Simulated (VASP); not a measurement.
A run of VASP 6.6.1:

INCAR

```
SYSTEM = TaH
PREC = Accurate ; ENCUT = 500
EDIFF = 1E-6 ; ISMEAR = 0
SIGMA = 0.1 ; LREAL = .False.
LASPH = .True. ; NELM = 120
ALGO = Normal ; ISIF = 2
LWAVE = .False. ; LCHARG = .True.
GGA = PE ; LELF = .True.
LVHAR = .True. ; NBANDS = 13
GGA_COMPAT = .False.
```

Contents of KPOINTS:

```
regular mesh
0
Gamma
  6 6 6
  0 0 0
```

The input POSCAR:

```
TaH
1.0
    2.8585571695      0.0000000000      0.0000000000
    0.0000000000      2.8585571695      0.0000000000
    0.0000000000      0.0000000000      2.8585571695
Ta H
1 1
Direct
    0.0000000000      0.0000000000      0.0000000000
    0.5000000000      0.5000000000      0.5000000000
```

Potentials or basis: VASP PAW PBE potentials, release 64 (Ta_pv, H).

Run with:

```sh
$ cat potpaw_PBE.64/Ta_pv/POTCAR potpaw_PBE.64/H/POTCAR > POTCAR
$ mpirun -np 1 vasp_std > vasp.out
```

Hardware: 1 thread of Intel(R) Xeon(R) Processor (Emerald Rapids), with other jobs on the host.

**Question.** How long does it take, and how much memory?

**Answer.** Run time: 6.4 s on 1 thread of Intel(R) Xeon(R) Processor (Emerald Rapids) (shared host), peak memory 0.14 GiB. Counts: scf iterations 13, k points 20.
